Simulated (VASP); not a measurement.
# NaB (Fm-3m) in VASP: further runs

The runs below take NaB through single point, relaxation of cell and atoms, with PBEsol.

All numbers are computed with VASP 6.6.1; they aren't measurements. Logs are shortened: lines on timing, memory, paths and dates and some standing lists are left out, and cuts for length are marked.

**1. The cell of the first run**

The structure is cubic, space group Fm-3m (No. 225). Conventional cell: a = 5.294 Å, b = 5.294 Å, c = 5.294 Å, α = 90.00°, β = 90.00°, γ = 90.00°. Na (site symmetry m-3m) has 6 B at 2.65 Å within 3.5 Å. Within 3.5 Å of B (site symmetry m-3m) lie 6 Na at 2.65 Å.

**2. Single point, PBEsol**

INCAR reads:

```
ALGO = Normal ; EDIFF = 1E-6
ENCUT = 500 ; GGA = PS
GGA_COMPAT = F ; ISIF = 2
ISMEAR = 1 ; LASPH = T
LCHARG = F ; LREAL = F
LWAVE = F ; NBANDS = 12
NELM = 120 ; PREC = Accurate
SIGMA = 0.05
```

KPOINTS reads:

```
k-points
0
Gamma
  8 8 8
```

POSCAR reads:

```
NaB
1.0
    0.0000000000      2.6468143643      2.6468143643
    2.6468143643      0.0000000000      2.6468143643
    2.6468143643      2.6468143643      0.0000000000
Na B
1 1
Direct
    0.0000000000      0.0000000000      0.0000000000
    0.5000000000      0.5000000000      0.5000000000
```

Potentials or basis: VASP PAW PBE potentials, release 64 (Na_pv, B).

Command:

```
$ cat potpaw_PBE.64/Na_pv/POTCAR potpaw_PBE.64/B/POTCAR > POTCAR
$ mpirun -np 1 vasp_std > vasp.out
```

OUTCAR:

```text
EDIFF = 1E-6
   ENCUT = 500
   GGA = PS
   ISIF = 2
   ISMEAR = 1
   LASPH = T
   LREAL = F
   NELM = 120
   PREC = Accurate

 ion  position               nearest neighbor table
   1  0.000  0.000  0.000-
   2  0.500  0.500  0.500-

  LATTYP: Found a face centered cubic cell.
 ALAT       =     5.2936287286

  Lattice vectors:

 A1 = (   0.0000000000,   2.6468143643,   2.6468143643)
 A2 = (   2.6468143643,   0.0000000000,   2.6468143643)
 A3 = (   2.6468143643,   2.6468143643,   0.0000000000)

Analysis of symmetry for initial positions (statically):
=====================================================================
 Subroutine PRICEL returns:
 Original cell was already a primitive cell.

 Routine SETGRP: Setting up the symmetry group for a
 face centered cubic supercell.

 Subroutine GETGRP returns: Found 48 space group operations
 (whereof 48 operations were pure point group operations)
 out of a pool of 48 trial point group operations.

The static configuration has the point symmetry O_h .

Analysis of symmetry for dynamics (positions and initial velocities):
=====================================================================
 Subroutine PRICEL returns:
 Original cell was already a primitive cell.

 Routine SETGRP: Setting up the symmetry group for a
 face centered cubic supercell.

 Subroutine GETGRP returns: Found 48 space group operations
 (whereof 48 operations were pure point group operations)
 out of a pool of 48 trial point group operations.

The dynamic configuration has the point symmetry O_h .

 Subroutine INISYM returns: Found 48 space group operations
 (whereof 48 operations are pure point group operations),
 and found     1 'primitive' translations

----------------------------------------------------------------------------------------

                                     Primitive cell

  volume of cell :      37.0852

  direct lattice vectors                    reciprocal lattice vectors
     0.000000000  2.646814364  2.646814364    -0.188906335  0.188906335  0.188906335
     2.646814364  0.000000000  2.646814364     0.188906335 -0.188906335  0.188906335
     2.646814364  2.646814364  0.000000000     0.188906335  0.188906335 -0.188906335

  length of vectors
     3.743160771  3.743160771  3.743160771     0.327195369  0.327195369  0.327195369

  position of ions in fractional coordinates (direct lattice)
     0.000000000  0.000000000  0.000000000
     0.500000000  0.500000000  0.500000000

  ion indices of the primitive-cell ions
   primitive index   ion index
                 1           1
                 2           2

----------------------------------------------------------------------------------------

 KPOINTS: k-points

Automatic generation of k-mesh.
 Grid dimensions read from file:
 generate k-points for:    8    8    8

 Generating k-lattice:

  Cartesian coordinates                     Fractional coordinates (reciprocal lattice)
    -0.023613292  0.023613292  0.023613292     0.125000000  0.000000000  0.000000000
     0.023613292 -0.023613292  0.023613292     0.000000000  0.125000000  0.000000000
     0.023613292  0.023613292 -0.023613292     0.000000000  0.000000000  0.125000000

  Length of vectors
     0.040899421  0.040899421  0.040899421

  Shift w.r.t. Gamma in fractional coordinates (k-lattice)
     0.000000000  0.000000000  0.000000000

 Subroutine IBZKPT returns following result:
 ===========================================

 Found     29 irreducible k-points:

 Following reciprocal coordinates:
            Coordinates               Weight
  0.000000  0.000000  0.000000      1.000000
  0.125000  0.000000  0.000000      8.000000
  0.250000  0.000000  0.000000      8.000000
  0.375000  0.000000  0.000000      8.000000
  0.500000  0.000000  0.000000      4.000000
  0.125000  0.125000  0.000000      6.000000
[... 16 lines left out ...]
  0.500000  0.250000  0.125000     48.000000
 -0.375000  0.250000  0.125000     24.000000
 [... further k-points ...]
   k-points           NKPTS =     29   k-points in BZ     NKDIM =     29   number of bands    NBANDS=     12
   number of dos      NEDOS =    301   number of ions     NIONS =      2
   total plane-waves  NPLWV =  21952
   dimension x,y,z NGX =    28 NGY =   28 NGZ =   28
   dimension x,y,z NGXF=    56 NGYF=   56 NGZF=   56
   ions per type =               1   1
   NGX,Y,Z   is equivalent  to a cutoff of  12.44, 12.44, 12.44 a.u.
   NGXF,Y,Z  is equivalent  to a cutoff of  24.87, 24.87, 24.87 a.u.
 SYSTEM =  unknown system
   PREC   = accura    normal or accurate (medium, high low for compatibility)
   ISTART =      0    job   : 0-new  1-cont  2-samecut
   ICHARG =      2    charge: 1-file 2-atom 10-const
   ISPIN  =      1    spin polarized calculation?
   LNONCOLLINEAR =      F non collinear calculations
   LSORBIT =      F    spin-orbit coupling
   LASPH  =      T    aspherical Exc in radial PAW
   ENCUT  =  500.0 eV  36.75 Ry    6.06 a.u.   6.82  6.82  6.82*2*pi/ulx,y,z
   NELM   =    120;   NELMIN=  2; NELMDL= -5     # of ELM steps
   EDIFF  = 0.1E-05   stopping-criterion for ELM
   LREAL  =      F    real-space projection
   EDIFFG = 0.1E-04   stopping-criterion for IOM
   NSW    =      0    number of steps for IOM
   IBRION =     -1    ionic relax: 0-MD 1-quasi-New 2-CG
   NFREE  =      0    steps in history (QN), initial steepest desc. (CG)
   ISIF   =      2    stress and relaxation
   ISYM   =      2    0-nonsym 1-usesym 2-fastsym
   POTIM  = 0.5000    time-step for ionic-motion
   TEBEG  =    0.0;   TEEND  =   0.0 temperature during run
   PSTRESS=    0.0 pullay stress
   NELECT =      10.0000    total number of electrons
   NUPDOWN=      -1.0000    fix difference up-down
   EMIN   =  10.00;   EMAX   =-10.00  energy-range for DOS
   EFERMI =   0.00;   METHOD = LEGACY
   ISMEAR =     1;   SIGMA  =   0.05  broadening in eV -4-tet -1-fermi 0-gaus
   EFERMI_NEDOS =   21; number of points for ismear=-14 and -15
   IALGO  =     38    algorithm
   IMIX   =      4    mixing-type and parameters
     AMIX     =   0.40;   BMIX     =  1.00
     AMIX_MAG =   1.60;   BMIX_MAG =  1.00
  volume/ion in A,a.u.               =      18.54       125.13
  Fermi-wavevector in a.u.,A,eV,Ry     =   1.057648  1.998666 15.219753  1.118620
  Thomas-Fermi vector in A             =   2.192929
   LORBIT       =      0    0 simple, 1 ext, 2 COOP (PROOUT), +10 PAW based schemes
   GGA     = PS    functional components
   LHFCALC =     F    Hartree Fock is set to
   AEXX    =    0.0000 exact exchange contribution
   IVDW    =     0    specifies the selected vdW correction
   LEPSILON=     F    determine dielectric tensor
   LRPA    =     F    only Hartree local field effects (RPA)
 non-spin polarized calculation
 Methfessel and Paxton  Order N= 1 SIGMA  =   0.05
  energy-cutoff  :      500.00
  volume of cell :       37.09
 maximum number of plane-waves:       960
   NGX = 13   NGY = 13   NGZ = 13

 number of electron      10.0000000 magnetization

 number of electron       9.9999994 magnetization

 Free energy of the ion-electron system (eV)
  ---------------------------------------------------
  ext. energy  EPLUGINS =         0.00000000
  ---------------------------------------------------
  free energy    TOTEN  =        -4.58410933 eV

  energy without entropy =       -4.58457670  energy(sigma->0) =       -4.58426512

 E-fermi :   0.8737     XC(G=0):  -8.5691

 val. band max:        0.7384391850   @ k =  -0.3750   0.3750   0.1250
 cond. band min:       0.9184895033   @ k =  -0.3750   0.2500   0.0000
 fundamental gap:      0.1800503183
 Fermi energy:         0.8737071416

 k-point     1 :       0.0000    0.0000    0.0000
  band No.  band energies     occupation
      1     -21.9360      2.00000
      2     -21.9360      2.00000
      3     -21.9360      2.00000
      4      -6.4046      2.00000
      5       3.3868      0.00000
      6       3.3868      0.00000
      7       3.3868      0.00000
      8       8.7321      0.00000
      9      11.1990      0.00000
     10      11.1990      0.00000
     11      11.1990      0.00000
     12      13.4748      0.00000

 k-point     2 :       0.1250    0.0000    0.0000
  band No.  band energies     occupation
      1     -21.9434      2.00000
      2     -21.9367      2.00000
      3     -21.9367      2.00000
      4      -6.2060      2.00000
      5       2.6777      0.00000
      6       3.2748      0.00000
      7       3.2748      0.00000
      8       9.0537      0.00000
      9      10.3997      0.00000
     10      11.4927      0.00000
     11      11.4928      0.00000
     12      14.3239      0.00000

 k-point     3 :       0.2500    0.0000    0.0000
  band No.  band energies     occupation
      1     -21.9614      2.00000
      2     -21.9385      2.00000
      3     -21.9385      2.00000
      4      -5.6411      2.00000
      5       1.1514     -0.00000
      6       3.0283      0.00000
      7       3.0283      0.00000
      8       8.7025      0.00000
      9      10.8895      0.00000
     10      11.7998      0.00000
     11      11.7998      0.00000
     12      14.2777      0.00000

 k-point     4 :       0.3750    0.0000    0.0000
  band No.  band energies     occupation
      1     -21.9791      2.00000
      2     -21.9403      2.00000
      3     -21.9403      2.00000
      4      -4.8478      2.00000
      5      -0.3949      2.00000
      6       2.8084      0.00000
      7       2.8084      0.00000
      8       8.2225      0.00000
      9      11.5544      0.00000
     10      11.5544      0.00000
     11      11.9778      0.00000
     12      14.8078      0.00000

 k-point     5 :       0.5000    0.0000    0.0000
  band No.  band energies     occupation
      1     -21.9864      2.00000
      2     -21.9410      2.00000
      3     -21.9410      2.00000
      4      -4.3517      2.00000
      5      -1.1642      2.00000
      6       2.7235      0.00000
      7       2.7235      0.00000
      8       8.0670      0.00000
      9      11.4028      0.00000
     10      11.4028      0.00000
     11      12.4845      0.00000
     12      14.5291      0.00000
[... 228 lines left out ...]
      1     -21.9803      2.00000
      2     -21.9533      2.00000
      3     -21.9533      2.00000
      4      -3.8201      2.00000
      5      -0.6459      2.00000
      6       1.9094      0.00000
      7       1.9094      0.00000
      8       6.8863      0.00000
      9       7.9754      0.00000
     10      12.7410      0.00000
     11      15.5908      0.00000
     12      15.5908      0.00000

 k-point    22 :       0.3750    0.2500    0.1250
  band No.  band energies     occupation
      1     -21.9650      2.00000
      2     -21.9478      2.00000
      3     -21.9412      2.00000
      4      -5.1835      2.00000
      5       0.9280     -0.06382
      6       2.0370      0.00000
      7       2.7214      0.00000
      8       8.9646      0.00000
      9      10.1239      0.00000
     10      10.9680      0.00000
     11      13.1780      0.00000
     12      13.2585      0.00000

 k-point    23 :       0.5000    0.2500    0.1250
  band No.  band energies     occupation
      1     -21.9745      2.00000
      2     -21.9526      2.00000
      3     -21.9438      2.00000
      4      -4.4805      2.00000
      5      -0.0726      2.00000
      6       1.5256     -0.00000
      7       2.4399      0.00000
      8       9.1419      0.00000
      9      10.2118      0.00000
     10      10.8664      0.00000
     11      12.8362      0.00000
     12      14.6566      0.00000

 k-point    24 :      -0.3750    0.2500    0.1250
  band No.  band energies     occupation
      1     -21.9787      2.00000
      2     -21.9539      2.00000
      3     -21.9453      2.00000
      4      -4.0694      2.00000
      5      -0.6490      2.00000
      6       1.3955     -0.00000
      7       2.3050      0.00000
      8       9.2326      0.00000
      9       9.8634      0.00000
     10      11.5487      0.00000
     11      12.5858      0.00000
     12      15.5703      0.00000

 [... further k-points ...]

------------------------ aborting loop because EDIFF is reached ----------------------------------------

  FORCE on cell =-STRESS in cart. coord.  units (eV):
  Direction    XX          YY          ZZ          XY          YZ          ZX
  --------------------------------------------------------------------------------------
  -------------------------------------------------------------------------------------
  Total        0.0092042      0.0092042      0.0092042      0.0000000     -0.0000000      0.0000000
  in kB        0.3976437      0.3976437      0.3976437      0.0000000     -0.0000000      0.0000000
  external PRESSURE =       0.3976437 kB  Pullay stress =       0.0000000 kB

 VOLUME and BASIS-vectors are now :
 -----------------------------------------------------------------------------
  energy-cutoff  :      500.00
  volume of cell :       37.09
      direct lattice vectors                 reciprocal lattice vectors
     0.000000000  2.646814364  2.646814364    -0.188906335  0.188906335  0.188906335
     2.646814364  0.000000000  2.646814364     0.188906335 -0.188906335  0.188906335
     2.646814364  2.646814364  0.000000000     0.188906335  0.188906335 -0.188906335

 POSITION                                       TOTAL-FORCE (eV/Angst)
 -----------------------------------------------------------------------------------
      0.00000      0.00000      0.00000        -0.000000      0.000000     -0.000000
      2.64681      2.64681      2.64681         0.000000     -0.000000      0.000000
 -----------------------------------------------------------------------------------
    total drift:                               -0.000000      0.000000      0.000000

  FREE ENERGIE OF THE ION-ELECTRON SYSTEM (eV)
  ---------------------------------------------------
  free  energy   TOTEN  =        -4.5841093331 eV

  energy  without entropy=       -4.5845767010  energy(sigma->0) =       -4.58426512
```

It took 7.6 s on 1 thread of AMD EPYC 7R13 (Zen 3), shared host; peak memory 0.12 GiB.

What came out:

| Quantity | Value |
| --- | --- |
| Free energy | -4.5841 eV |
| Pressure | 0.0 GPa |
| Band gap on the k mesh | zero (bands 5 and 6 overlap by 3.09 eV) |

Caveat: the PAW data sets were made with another functional, which shifts forces and pressure a little.

**3. Relaxation of cell and atoms, PBEsol**

This run uses another cell than the first one, of 19.36 Å³/atom.

INCAR reads:

```
PREC     = Accurate       # precision mode
ENCUT    = 500            # plane-wave cutoff, eV
EDIFF    = 1E-7           # SCF threshold, eV
ISMEAR   = 1              # smearing method
SIGMA    = 0.05           # smearing width, eV
LREAL    = False          # projectors in reciprocal space
LASPH    = True           # aspherical terms in the spheres
NELM     = 120            # most SCF steps
ALGO     = Normal         # electronic algorithm
ISIF     = 3              # what is computed and relaxed
LWAVE    = False          # write WAVECAR
LCHARG   = False          # write CHGCAR
GGA      = PS             # functional
IBRION   = 2              # ionic algorithm
NSW      = 80             # ionic steps
EDIFFG   = -0.03          # ionic threshold
GGA_COMPAT= False        
NELMIN   = 4
```

KPOINTS reads:

```
Automatic mesh
0
Gamma
  8 8 8
```

POSCAR reads:

```
NaB
1.0
    0.0000000000      2.6850000000      2.6850000000
    2.6850000000      0.0000000000      2.6850000000
    2.6850000000      2.6850000000      0.0000000000
Na B
1 1
Direct
    0.0000000000      0.0000000000      0.0000000000
    0.5000000000      0.5000000000      0.5000000000
```

Potentials or basis: VASP PAW PBE potentials, release 64 (Na_pv, B).

Command:

```
$ cat potpaw_PBE.64/Na_pv/POTCAR potpaw_PBE.64/B/POTCAR > POTCAR
$ mpirun -np 1 vasp_std > vasp.out
```

Wall time 17 s (1 thread of AMD EPYC 7R13 (Zen 3), shared host); peak memory 0.12 GiB.

It converged, with:

* Free energy: -4.5843 eV
* Relaxed volume: 18.50 Å³/atom
* Relaxed cell: a = 3.741 Å, b = 3.741 Å, c = 3.741 Å, α = 60.00°, β = 60.00°, γ = 60.00°
* Space group after relaxing (to 0.1 Å): Fm-3m (No. 225)
* Energy gained by relaxing: 2.9 meV/atom
* Ionic steps: 4
* Pressure after relaxing: 0.1 GPa
* Band gap on the k mesh: zero (bands 5 and 6 overlap by 3.10 eV)

Step by step:
```tsv
step	energy change (eV)	largest force (eV/Å)	pressure (GPa)	volume (Å³)
1	0.0000	0.0000	-1.12	38.71
2	-0.0044	0.0000	-0.58	37.96
3	-0.0050	0.0000	-0.35	37.64
4	-0.0059	0.0000	0.14	37.01
```

Final structure:
```xyz
2
Lattice="0.0000 2.6449 2.6449 2.6449 0.0000 2.6449 2.6449 2.6449 0.0000" Properties=species:S:1:pos:R:3 pbc="T T T"
Na    5.2899    5.2899    5.2899
B     2.6449    2.6449    2.6449
```

Levels at points of the mesh, in eV from the Fermi level:
```tsv
k point	band 3	band 4	band 5	band 6	band 7	band 8
(0.00, 0.00, 0.00)	-22.81	-7.28	2.52	2.52	2.52	7.88
(0.50, 0.00, 0.00)	-22.81	-5.23	-2.04	1.85	1.85	7.20
(0.50, 0.50, 0.00)	-22.82	-4.69	-1.52	1.04	1.04	6.02
```

Caveat: the PAW data sets were made with another functional, which shifts forces and pressure a little.

The gap in the log of VASP goes by the Fermi energy; the results here count the filled bands.